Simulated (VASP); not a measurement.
# BAs in VASP: single point with PBE+D3(BJ)

Aim: the single point of BAs with PBE+D3(BJ).

Everything below comes from runs of VASP 6.6.1. Logs are shortened: lines on timing, memory, paths and dates and some standing lists are left out, and cuts for length are marked.

## (1) The cell of the first run

The cell holds a slab with vacuum, 4 atoms: a = 3.375 Å, b = 3.375 Å, c = 17.500 Å, α = 90.00°, β = 90.00°, γ = 120.00°.

## (2) Single point, PBE+D3(BJ)

Input file INCAR:

```
SYSTEM = BAs
ALGO = Normal ; DIPOL = 0.5 0.5 0.376
EDIFF = 1E-6 ; ENCUT = 420
GGA = PE ; GGA_COMPAT = .FALSE.
IDIPOL = 3 ; ISIF = 2
ISMEAR = 0 ; IVDW = 12
LASPH = .TRUE. ; LCHARG = .TRUE.
LDIPOL = .TRUE. ; LELF = .TRUE.
LREAL = .FALSE. ; LVACPOTAV = .TRUE.
LVHAR = .TRUE. ; LWAVE = .FALSE.
NBANDS = 16 ; NELM = 120
NELMDL = -8 ; PREC = Accurate
SIGMA = 0.05
```

Input file KPOINTS:

```
k-points
0
G
  9 9 1
  0 0 0
```

Input file POSCAR:

```
BAs
1.0
    3.3752581874      0.0000000000      0.0000000000
   -1.6876290937      2.9230593346      0.0000000000
    0.0000000000      0.0000000000     17.5000000000
B As
2 2
Direct
    0.3333333333      0.6666666667      0.2571428571
    0.3333333333      0.6666666667      0.4958402854
    0.6666666667      0.3333333333      0.2578882955
    0.6666666667      0.3333333333      0.4951259730
```

Potentials or basis: VASP PAW PBE potentials, release 64 (B, As).

Command:

```bash
> cat potpaw_PBE.64/B/POTCAR potpaw_PBE.64/As/POTCAR > POTCAR
> mpirun -np 1 vasp_std > vasp.out
```

OUTCAR:

```text
SYSTEM = BAs
   EDIFF = 1E-6
   ENCUT = 420
   GGA = PE
   ISIF = 2
   ISMEAR = 0
   IVDW = 12
   LASPH = .TRUE.
   LREAL = .FALSE.
   NELM = 120
   NELMDL = -8
   PREC = Accurate
 IVDW          = 12

 ion  position               nearest neighbor table
   1  0.333  0.667  0.257-   3 1.95   3 1.95   3 1.95
   2  0.333  0.667  0.496-   4 1.95   4 1.95   4 1.95
   3  0.667  0.333  0.258-   1 1.95   1 1.95   1 1.95
   4  0.667  0.333  0.495-   2 1.95   2 1.95   2 1.95

  LATTYP: Found a hexagonal cell.
 ALAT       =     3.3752581874
 C/A-ratio  =     5.1847885490

  Lattice vectors:

 A1 = (   3.3752581874,   0.0000000000,   0.0000000000)
 A2 = (  -1.6876290937,   2.9230593346,   0.0000000000)
 A3 = (   0.0000000000,   0.0000000000,  17.5000000000)

Analysis of symmetry for initial positions (statically):
=====================================================================
 Subroutine PRICEL returns:
 Original cell was already a primitive cell.

 Routine SETGRP: Setting up the symmetry group for a
 hexagonal supercell.

 Subroutine GETGRP returns: Found  6 space group operations
 (whereof  6 operations were pure point group operations)
 out of a pool of 24 trial point group operations.

The static configuration has the point symmetry C_3v.

Analysis of symmetry for dynamics (positions and initial velocities):
=====================================================================
 Subroutine PRICEL returns:
 Original cell was already a primitive cell.

 Routine SETGRP: Setting up the symmetry group for a
 hexagonal supercell.

 Subroutine GETGRP returns: Found  6 space group operations
 (whereof  6 operations were pure point group operations)
 out of a pool of 24 trial point group operations.

The dynamic configuration has the point symmetry C_3v.

 Subroutine INISYM returns: Found  6 space group operations
 (whereof  6 operations are pure point group operations),
 and found     1 'primitive' translations

----------------------------------------------------------------------------------------

                                     Primitive cell

  volume of cell :     172.6564

  direct lattice vectors                    reciprocal lattice vectors
     3.375258187  0.000000000  0.000000000     0.296273631  0.171053661  0.000000000
    -1.687629094  2.923059335  0.000000000     0.000000000  0.342107322  0.000000000
     0.000000000  0.000000000 17.500000000     0.000000000  0.000000000  0.057142857

  length of vectors
     3.375258187  3.375258187 17.500000000     0.342107322  0.342107322  0.057142857

[... 81 lines left out ...]
   PSTRESS=    0.0 pullay stress
   NELECT =      16.0000    total number of electrons
   NUPDOWN=      -1.0000    fix difference up-down
   EMIN   =  10.00;   EMAX   =-10.00  energy-range for DOS
   EFERMI =   0.00;   METHOD = LEGACY
   ISMEAR =     0;   SIGMA  =   0.05  broadening in eV -4-tet -1-fermi 0-gaus
   EFERMI_NEDOS =   21; number of points for ismear=-14 and -15
   IALGO  =     38    algorithm
   IMIX   =      4    mixing-type and parameters
     AMIX     =   0.40;   BMIX     =  1.00
     AMIX_MAG =   1.60;   BMIX_MAG =  1.00
  volume/ion in A,a.u.               =      43.16       291.29
  Fermi-wavevector in a.u.,A,eV,Ry     =   0.740833  1.399972  7.467343  0.548834
  Thomas-Fermi vector in A             =   1.835330
   LORBIT       =      0    0 simple, 1 ext, 2 COOP (PROOUT), +10 PAW based schemes
   GGA     = PE    functional components
   LHFCALC =     F    Hartree Fock is set to
   AEXX    =    0.0000 exact exchange contribution
   IVDW    =    12    specifies the selected vdW correction
   LEPSILON=     F    determine dielectric tensor
   LRPA    =     F    only Hartree local field effects (RPA)
 non-spin polarized calculation
 Gauss-broadening in eV      SIGMA  =   0.05
  energy-cutoff  :      420.00
  volume of cell :      172.66
 maximum number of plane-waves:      3407
 NGX is ok and might be reduce to    24
   NGX = 11   NGY = 11   NGZ = 59

 dipolmoment           0.000000      0.000000      0.000065 electrons x Angstroem

 number of electron      16.0000000 magnetization

 dipolmoment           0.000000      0.000000     -0.000012 electrons x Angstroem

 Free energy of the ion-electron system (eV)
  ---------------------------------------------------
  ext. energy  EPLUGINS =         0.00000000
  ---------------------------------------------------
  free energy    TOTEN  =       -21.24887510 eV

  energy without entropy =      -21.24858279  energy(sigma->0) =      -21.24872894

 E-fermi :  -1.1249     XC(G=0):  -4.4547

 val. band max:       -1.1873869040   @ k =   0.3333   0.3333   0.0000
 cond. band min:      -1.0624283644   @ k =   0.3333   0.3333   0.0000
 fundamental gap:      0.1249585395
 Fermi energy:        -1.1249076340

 k-point     1 :       0.0000    0.0000    0.0000
  band No.  band energies     occupation
      1     -15.4365      2.00000
      2     -15.3538      2.00000
      3      -5.8757      2.00000
      4      -5.1175      2.00000
      5      -3.0722      2.00000
      6      -3.0722      2.00000
[... 205 lines left out ...]
      3      -9.4906      2.00000
      4      -9.4174      2.00000
      5      -7.5896      2.00000
      6      -7.5249      2.00000
[... 8 lines left out ...]
     15       6.7633      0.00000
     16       7.5813      0.00000

------------------------ aborting loop because EDIFF is reached ----------------------------------------

 Edisp (eV)   -0.67970

 E8    (eV) :    -0.2759

  FORCE on cell =-STRESS in cart. coord.  units (eV):
  Direction    XX          YY          ZZ          XY          YZ          ZX
  --------------------------------------------------------------------------------------
  -------------------------------------------------------------------------------------
  Total       0.17839     0.17839    -0.02431     0.00000     0.00000     0.00000
  in kB       1.65542     1.65542    -0.22558     0.00000     0.00000     0.00000
  external pressure =        1.03 kB  Pullay stress =        0.00 kB

 VOLUME and BASIS-vectors are now :
 -----------------------------------------------------------------------------
  energy-cutoff  :      420.00
  volume of cell :      172.66
      direct lattice vectors                 reciprocal lattice vectors
     3.375258187  0.000000000  0.000000000     0.296273631  0.171053661  0.000000000
    -1.687629094  2.923059335  0.000000000     0.000000000  0.342107322  0.000000000
     0.000000000  0.000000000 17.500000000     0.000000000  0.000000000  0.057142857

 POSITION                                       TOTAL-FORCE (eV/Angst)
 -----------------------------------------------------------------------------------
     -0.00000      1.94871      4.50000         0.000000     -0.000000      0.000171
     -0.00000      1.94871      8.67720         0.000000     -0.000000      0.000320
      1.68763      0.97435      4.51305        -0.000000      0.000000      0.000135
      1.68763      0.97435      8.66470        -0.000000      0.000000     -0.000627
 -----------------------------------------------------------------------------------
    total drift:                                0.000001     -0.000001      0.000171

  FREE ENERGIE OF THE ION-ELECTRON SYSTEM (eV)
  ---------------------------------------------------
  free  energy   TOTEN  =       -21.9285775107 eV

  energy  without entropy=      -21.9282852066  energy(sigma->0) =      -21.92843136

 vacuum level on the upper side and lower side of the slab         3.383         3.383
```

OSZICAR:

```text
N       E                     dE             d eps       ncg     rms          rms(c)
DAV:   1     0.689809616491E+02    0.68981E+02   -0.47531E+03   384   0.629E+02
DAV:   2    -0.156876389430E+02   -0.84669E+02   -0.76056E+02   560   0.129E+02
DAV:   3    -0.225144456175E+02   -0.68268E+01   -0.67346E+01   496   0.415E+01
[... 14 lines left out ...]
DAV:  18    -0.212487790271E+02   -0.18862E-03   -0.14066E-05   472   0.146E-02    0.494E-03
DAV:  19    -0.212488589666E+02   -0.79940E-04   -0.70304E-06   456   0.816E-03    0.660E-03
DAV:  20    -0.212488689029E+02   -0.99363E-05   -0.43917E-07   408   0.283E-03    0.106E-03
DAV:  21    -0.212488750105E+02   -0.61075E-05   -0.65101E-07   408   0.296E-03    0.157E-03
DAV:  22    -0.212488750955E+02   -0.84988E-07   -0.35749E-08   424   0.108E-03
   1 F= -.21928578E+02 E0= -.21928431E+02  d E =-.292304E-03
```

Wall time 43 s (1 thread of Intel Xeon 8481C, shared host); peak memory 0.25 GiB.

What came out:

```
Free energy                : -21.9286 eV
Band gap on the k mesh     : 0.12 eV
Dispersion energy per atom : -0.170 eV
```

Caveat: semilocal functionals underestimate gaps, and a narrow one can read as zero.
